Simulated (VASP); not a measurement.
# HfB4H16 in VASP: a series of runs

HfB4H16 is run at these levels: PBE; tasks: single point.

Everything below comes from runs of VASP 6.6.1. Logs are shortened: lines on timing, memory, paths and dates and some standing lists are left out, and cuts for length are marked.

## (1) The cell of the first run

The cell holds a molecule in a box, 21 atoms: a = 13.250 Å, b = 13.250 Å, c = 13.060 Å, α = 90.00°, β = 90.00°, γ = 90.00°.

## (2) Single point, PBE

The input, INCAR:

```
ALGO = Normal ; EDIFF = 1E-6
ENCUT = 520 ; GGA = PE
ISIF = 2 ; ISMEAR = 0
LASPH = True ; LCHARG = True
LELF = True ; LREAL = Auto
LVHAR = True ; LWAVE = False
NBANDS = 35 ; NELM = 80
PREC = Accurate ; SIGMA = 0.01
```

The input, KPOINTS:

```
k-points
0
Gamma
  1 1 1
```

The input, POSCAR:

```
HfB4H16
1.0
   13.2500000000      0.0000000000      0.0000000000
    0.0000000000     13.2500000000      0.0000000000
    0.0000000000      0.0000000000     13.0600000000
Hf B H
1 4 16
Direct
    0.4998898100      0.4999418900      0.5000045900
    0.5962150900      0.6054920800      0.6024770300
    0.4035652800      0.3943901900      0.6024762600
    0.6054694300      0.4035335800      0.3976569700
    0.3943094300      0.5963471700      0.3976562000
    0.6460203800      0.6602603800      0.6554188400
    0.5044566000      0.6019841500      0.6269885100
    0.6245267900      0.5148852800      0.6032197500
    0.5957637700      0.6295237700      0.5092940300
    0.3537600000      0.3396226400      0.6554180700
    0.4953230200      0.3978996200      0.6269885100
    0.3752528300      0.4849969800      0.6032189900
    0.4040158500      0.3703584900      0.5092932600
    0.6601554700      0.3537992500      0.3445635500
    0.6068988700      0.3791426400      0.4907419600
    0.5138067900      0.3989977400      0.3729004600
    0.6255720800      0.4963464200      0.3972925000
    0.3396226400      0.6460815100      0.3445643200
    0.3928807500      0.6207388700      0.4907419600
    0.4859728300      0.6008845300      0.3728996900
    0.3742090600      0.5035343400      0.3972925000
```

Potentials or basis: VASP PAW PBE potentials, release 64 (Hf_pv, B, H).

The run is started by

```bash
$ cat potpaw_PBE.64/Hf_pv/POTCAR potpaw_PBE.64/B/POTCAR potpaw_PBE.64/H/POTCAR > POTCAR
$ mpirun -np 1 vasp_gam > vasp.out
```

OUTCAR:

```text
EDIFF = 1E-6
   ENCUT = 520
   GGA = PE
   ISIF = 2
   ISMEAR = 0
   LASPH = True
   LREAL = Auto
   NELM = 80
   PREC = Accurate

 ion  position               nearest neighbor table
   1  0.500  0.500  0.500-  21 2.14  17 2.14   9 2.14  13 2.14  20 2.14  16 2.14   7 2.14  11 2.14
                            12 2.14   8 2.14  19 2.14  15 2.14   5 2.32   4 2.32   2 2.32   3 2.32
   2  0.596  0.605  0.602-   6 1.20   8 1.26   9 1.26   7 1.26   1 2.32
   3  0.404  0.394  0.602-  10 1.20  12 1.26  13 1.26  11 1.26   1 2.32
   4  0.605  0.404  0.398-  14 1.20  15 1.26  16 1.26  17 1.26   1 2.32
   5  0.394  0.596  0.398-  18 1.20  19 1.26  20 1.26  21 1.26   1 2.32
   6  0.646  0.660  0.655-   2 1.20
   7  0.504  0.602  0.627-   2 1.26   1 2.14
   8  0.625  0.515  0.603-   2 1.26   1 2.14
   9  0.596  0.630  0.509-   2 1.26   1 2.14
  10  0.354  0.340  0.655-   3 1.20
  11  0.495  0.398  0.627-   3 1.26   1 2.14
  12  0.375  0.485  0.603-   3 1.26   1 2.14
  13  0.404  0.370  0.509-   3 1.26   1 2.14
  14  0.660  0.354  0.345-   4 1.20
  15  0.607  0.379  0.491-   4 1.26   1 2.14
  16  0.514  0.399  0.373-   4 1.26   1 2.14
  17  0.626  0.496  0.397-   4 1.26   1 2.14
  18  0.340  0.646  0.345-   5 1.20
  19  0.393  0.621  0.491-   5 1.26   1 2.14
  20  0.486  0.601  0.373-   5 1.26   1 2.14
  21  0.374  0.504  0.397-   5 1.26   1 2.14

  LATTYP: Found a simple tetragonal cell.
 ALAT       =    13.2500000000
 C/A-ratio  =     0.9856603774

  Lattice vectors:

 A1 = (  13.2500000000,   0.0000000000,   0.0000000000)
 A2 = (   0.0000000000,  13.2500000000,   0.0000000000)
 A3 = (   0.0000000000,   0.0000000000,  13.0600000000)

Analysis of symmetry for initial positions (statically):
=====================================================================
 Subroutine PRICEL returns:
 Original cell was already a primitive cell.

 Routine SETGRP: Setting up the symmetry group for a
 simple tetragonal supercell.

 Subroutine GETGRP returns: Found  2 space group operations
 (whereof  1 operations were pure point group operations)
 out of a pool of 16 trial point group operations.

The static configuration has the point symmetry C_1 .
 The point group associated with its full space group is C_2 .

Analysis of symmetry for dynamics (positions and initial velocities):
=====================================================================
 Subroutine PRICEL returns:
 Original cell was already a primitive cell.

 Routine SETGRP: Setting up the symmetry group for a
 simple tetragonal supercell.

 Subroutine GETGRP returns: Found  2 space group operations
 (whereof  1 operations were pure point group operations)
 out of a pool of 16 trial point group operations.

The dynamic configuration has the point symmetry C_1 .
 The point group associated with its full space group is C_2 .

 Subroutine INISYM returns: Found  2 space group operations
 (whereof  1 operations are pure point group operations),
 and found     1 'primitive' translations

----------------------------------------------------------------------------------------

                                     Primitive cell

  volume of cell :    2292.8463

  direct lattice vectors                    reciprocal lattice vectors
    13.250000000  0.000000000  0.000000000     0.075471698  0.000000000  0.000000000
     0.000000000 13.250000000  0.000000000     0.000000000  0.075471698  0.000000000
     0.000000000  0.000000000 13.060000000     0.000000000  0.000000000  0.076569678

  length of vectors
    13.250000000 13.250000000 13.060000000     0.075471698  0.075471698  0.076569678

  position of ions in fractional coordinates (direct lattice)
     0.499889810  0.499941890  0.500004590
     0.596215090  0.605492080  0.602477030
     0.403565280  0.394390190  0.602476260
     0.605469430  0.403533580  0.397656970
     0.394309430  0.596347170  0.397656200
     0.646020380  0.660260380  0.655418840
[... 13 lines left out ...]
     0.485972830  0.600884530  0.372899690
     0.374209060  0.503534340  0.397292500

  ion indices of the primitive-cell ions
   primitive index   ion index
                 1           1
                 2           2
                 3           3
                 4           4
                 5           5
                 6           6
[... 13 lines left out ...]
                20          20
                21          21

----------------------------------------------------------------------------------------

 KPOINTS: k-points

Automatic generation of k-mesh.
 Grid dimensions read from file:
 generate k-points for:    1    1    1

 Generating k-lattice:

  Cartesian coordinates                     Fractional coordinates (reciprocal lattice)
     0.075471698  0.000000000  0.000000000     1.000000000  0.000000000  0.000000000
     0.000000000  0.075471698  0.000000000     0.000000000  1.000000000  0.000000000
     0.000000000  0.000000000  0.076569678     0.000000000  0.000000000  1.000000000

  Length of vectors
     0.075471698  0.075471698  0.076569678

  Shift w.r.t. Gamma in fractional coordinates (k-lattice)
     0.000000000  0.000000000  0.000000000

 Subroutine IBZKPT returns following result:
 ===========================================

 Found      1 irreducible k-points:

 Following reciprocal coordinates:
            Coordinates               Weight
  0.000000  0.000000  0.000000      1.000000
   k-points           NKPTS =      1   k-points in BZ     NKDIM =      1   number of bands    NBANDS=     35
   number of dos      NEDOS =    301   number of ions     NIONS =     21
   total plane-waves  NPLWV = 980000
   dimension x,y,z NGX =   100 NGY =  100 NGZ =   98
   dimension x,y,z NGXF=   200 NGYF=  200 NGZF=  196
   ions per type =               1   4  16
   NGX,Y,Z   is equivalent  to a cutoff of  12.55, 12.55, 12.47 a.u.
   NGXF,Y,Z  is equivalent  to a cutoff of  25.09, 25.09, 24.95 a.u.
 SYSTEM =  unknown system
   PREC   = accura    normal or accurate (medium, high low for compatibility)
   ISTART =      0    job   : 0-new  1-cont  2-samecut
   ICHARG =      2    charge: 1-file 2-atom 10-const
   ISPIN  =      1    spin polarized calculation?
   LNONCOLLINEAR =      F non collinear calculations
   LSORBIT =      F    spin-orbit coupling
   LASPH  =      T    aspherical Exc in radial PAW
   ENCUT  =  520.0 eV  38.22 Ry    6.18 a.u.  24.64 24.64 24.28*2*pi/ulx,y,z
   NELM   =     80;   NELMIN=  2; NELMDL= -5     # of ELM steps
   EDIFF  = 0.1E-05   stopping-criterion for ELM
   LREAL  =      T    real-space projection
   EDIFFG = 0.1E-04   stopping-criterion for IOM
   NSW    =      0    number of steps for IOM
   IBRION =     -1    ionic relax: 0-MD 1-quasi-New 2-CG
   NFREE  =      0    steps in history (QN), initial steepest desc. (CG)
   ISIF   =      2    stress and relaxation
   ISYM   =      2    0-nonsym 1-usesym 2-fastsym
   POTIM  = 0.5000    time-step for ionic-motion
   TEBEG  =    0.0;   TEEND  =   0.0 temperature during run
   PSTRESS=    0.0 pullay stress
   NELECT =      38.0000    total number of electrons
   NUPDOWN=      -1.0000    fix difference up-down
   EMIN   =  10.00;   EMAX   =-10.00  energy-range for DOS
   EFERMI =   0.00;   METHOD = LEGACY
   ISMEAR =     0;   SIGMA  =   0.01  broadening in eV -4-tet -1-fermi 0-gaus
   EFERMI_NEDOS =   21; number of points for ismear=-14 and -15
   IALGO  =     38    algorithm
   IMIX   =      4    mixing-type and parameters
     AMIX     =   0.40;   BMIX     =  1.00
     AMIX_MAG =   1.60;   BMIX_MAG =  1.00
  volume/ion in A,a.u.               =     109.18       736.80
  Fermi-wavevector in a.u.,A,eV,Ry     =   0.417392  0.788757  2.370357  0.174216
  Thomas-Fermi vector in A             =   1.377609
   LORBIT       =      0    0 simple, 1 ext, 2 COOP (PROOUT), +10 PAW based schemes
   GGA     = PE    functional components
   LHFCALC =     F    Hartree Fock is set to
   AEXX    =    0.0000 exact exchange contribution
   IVDW    =     0    specifies the selected vdW correction
   LEPSILON=     F    determine dielectric tensor
   LRPA    =     F    only Hartree local field effects (RPA)
 non-spin polarized calculation
 Gauss-broadening in eV      SIGMA  =   0.01
  energy-cutoff  :      520.00
  volume of cell :     2292.85
 maximum number of plane-waves:     30915
 NGX is ok and might be reduce to    98

 number of electron      37.9999991 magnetization

 Free energy of the ion-electron system (eV)
  ---------------------------------------------------
  ext. energy  EPLUGINS =         0.00000000
  ---------------------------------------------------
  free energy    TOTEN  =       -94.76025589 eV

  energy without entropy =      -94.76025589  energy(sigma->0) =      -94.76025589

 E-fermi :  -7.8989     XC(G=0):  -1.0661

 val. band max:       -7.9824831820   @ k =   0.0000   0.0000   0.0000
 cond. band min:      -1.7062511159   @ k =   0.0000   0.0000   0.0000
 fundamental gap:      6.2762320661
 Fermi energy:        -7.8989026703

 k-point     1 :       0.0000    0.0000    0.0000
  band No.  band energies     occupation
      1     -36.5497      2.00000
      2     -36.5496      2.00000
      3     -36.5492      2.00000
      4     -14.9357      2.00000
      5     -13.6621      2.00000
      6     -13.6606      2.00000
[... 23 lines left out ...]
     30       0.7301      0.00000
     31       0.7341      0.00000
 [bands above 31 left out]

------------------------ aborting loop because EDIFF is reached ----------------------------------------

  FORCE on cell =-STRESS in cart. coord.  units (eV):
  Direction    XX          YY          ZZ          XY          YZ          ZX
  --------------------------------------------------------------------------------------
  -------------------------------------------------------------------------------------
  Total       -2.1920503     -2.1972500     -2.1695433      0.0090602      0.0000000      0.0000000
  in kB       -1.5317439     -1.5353774     -1.5160166      0.0063310      0.0000000      0.0000000
  external PRESSURE =      -1.5277126 kB  Pullay stress =       0.0000000 kB

 VOLUME and BASIS-vectors are now :
 -----------------------------------------------------------------------------
  energy-cutoff  :      520.00
  volume of cell :     2292.85
      direct lattice vectors                 reciprocal lattice vectors
    13.250000000  0.000000000  0.000000000     0.075471698  0.000000000  0.000000000
     0.000000000 13.250000000  0.000000000     0.000000000  0.075471698  0.000000000
     0.000000000  0.000000000 13.060000000     0.000000000  0.000000000  0.076569678

 POSITION                                       TOTAL-FORCE (eV/Angst)
 -----------------------------------------------------------------------------------
      6.62354      6.62423      6.53006         0.000000      0.000000      0.009446
      7.89985      8.02277      7.86835        -0.174578     -0.186071     -0.179388
      5.34724      5.22567      7.86834         0.174578      0.186071     -0.179388
      8.02247      5.34682      5.19340        -0.191507      0.176185      0.179617
      5.22460      7.90160      5.19339         0.191507     -0.176185      0.179617
      8.55977      8.74845      8.55977        -0.098629     -0.111987     -0.103643
[... 13 lines left out ...]
      6.43914      7.96172      4.87007        -0.072279     -0.005840      0.018285
      4.95827      6.67183      5.18864         0.015557      0.074443      0.003799
 -----------------------------------------------------------------------------------
    total drift:                                0.001533      0.023120      0.000854

  FREE ENERGIE OF THE ION-ELECTRON SYSTEM (eV)
  ---------------------------------------------------
  free  energy   TOTEN  =       -94.7602558930 eV

  energy  without entropy=      -94.7602558930  energy(sigma->0) =      -94.76025589
```

It took 4.1 min on 1 thread of Intel Xeon Platinum 8488C (Sapphire Rapids), shared host; peak memory 1.5 GiB.

What came out:

```yaml
Free_energy: -94.7603 eV
Largest_force: 0.316 eV/Å
Gap_between_the_frontier_levels: 6.28 eV
```

Forces in eV/Å, atoms in the order of the input:
```
Hf   0.000  0.000  0.009
B   -0.175 -0.186 -0.179
B    0.175  0.186 -0.179
B   -0.192  0.176  0.180
B    0.192 -0.176  0.180
H   -0.099 -0.112 -0.104
H    0.072 -0.002 -0.020
H   -0.020  0.068 -0.003
H   -0.004 -0.016  0.069
H    0.099  0.112 -0.104
H   -0.072  0.002 -0.020
H    0.020 -0.068 -0.003
H    0.004  0.016  0.069
H   -0.111  0.098  0.105
H   -0.005  0.024 -0.074
H    0.072  0.006  0.018
H   -0.016 -0.074  0.004
H    0.111 -0.098  0.105
H    0.005 -0.024 -0.074
H   -0.072 -0.006  0.018
H    0.016  0.074  0.004
```

Levels at points of the mesh, in eV from the valence-band top:
```tsv
k point	band 17	band 18	band 19	band 20	band 21	band 22
(0.00, 0.00, 0.00)	0.00	0.00	0.00	6.28	6.28	6.30
```

Caveat: spin-orbit coupling is left out, which moves the levels of the heavy elements.

## (3) Single point, PBE, non-collinear spin, zero start, spin-orbit coupling

The input, INCAR:

```
SYSTEM = HfB4H16
  ALGO = Normal
  EDIFF = 1E-6
  ENCUT = 520
  GGA = PE
  GGA_COMPAT = .False.
  ISIF = 2
  ISMEAR = 0
  LASPH = .True.
  LCHARG = .True.
  LMAXMIX = 4
  LORBIT = 11
  LORBMOM = .True.
  LREAL = Auto
  LSORBIT = .True.
  LVHAR = .True.
  LWAVE = .False.
  MAGMOM = 0 0 0 0 0 0 0 0 0 0 0 0 0 0 0 0 0 0 0 0 0 0 0 0 0 0 0 0 0 0 0 0 0 0 0 0 0 0 0 0 0 0 0 0 0 0 0 0 0 0 0 0 0 0 0 0 0 0 0 0 0 0 0
  NBANDS = 69
  NELM = 150
  PREC = Accurate
  SIGMA = 0.01
```

The input, KPOINTS:

```
k-points
0
Gamma
  1 1 1
  0 0 0
```

POSCAR is that of step 2.

Potentials or basis: VASP PAW PBE potentials, release 64 (Hf_pv, B, H).

The run is started by

```bash
$ cat potpaw_PBE.64/Hf_pv/POTCAR potpaw_PBE.64/B/POTCAR potpaw_PBE.64/H/POTCAR > POTCAR
$ mpirun -np 1 vasp_ncl > vasp.out
```

Wall time 27 min (1 thread of Intel Xeon Platinum 8488C (Sapphire Rapids), shared host); peak memory 5.3 GiB.

Results (log left out):

* Free energy: -95.3999 eV
* Largest force: 0.321 eV/Å
* Net moment: 0.00 μB per cell
* Valence electrons inside the program's atomic spheres: Hf 8.37; B 2.08; H 0.62, 0.61 (each value once)

Forces in eV/Å, atoms in the order of the input:
```
Hf   0.000  0.000  0.009
B   -0.177 -0.189 -0.182
B    0.177  0.189 -0.182
B   -0.194  0.179  0.182
B    0.194 -0.179  0.182
H   -0.098 -0.111 -0.103
H    0.072 -0.001 -0.019
H   -0.019  0.067 -0.003
H   -0.003 -0.015  0.069
H    0.098  0.111 -0.103
H   -0.072  0.001 -0.019
H    0.019 -0.067 -0.003
H    0.003  0.015  0.069
H   -0.110  0.097  0.104
H   -0.004  0.023 -0.073
H    0.072  0.005  0.017
H   -0.015 -0.074  0.003
H    0.110 -0.097  0.104
H    0.004 -0.023 -0.073
H   -0.072 -0.005  0.017
H    0.015  0.074  0.003
```

Moments on the atoms (μB; x, y, z):
```
Hf  0.00 0.00 0.00
B   0.00 0.00 0.00
B   0.00 0.00 0.00
B   0.00 0.00 0.00
B   0.00 0.00 0.00
H   0.00 0.00 0.00
H   0.00 0.00 0.00
H   0.00 0.00 0.00
H   0.00 0.00 0.00
H   0.00 0.00 0.00
H   0.00 0.00 0.00
H   0.00 0.00 0.00
H   0.00 0.00 0.00
H   0.00 0.00 0.00
H   0.00 0.00 0.00
H   0.00 0.00 0.00
H   0.00 0.00 0.00
H   0.00 0.00 0.00
H   0.00 0.00 0.00
H   0.00 0.00 0.00
H   0.00 0.00 0.00
```
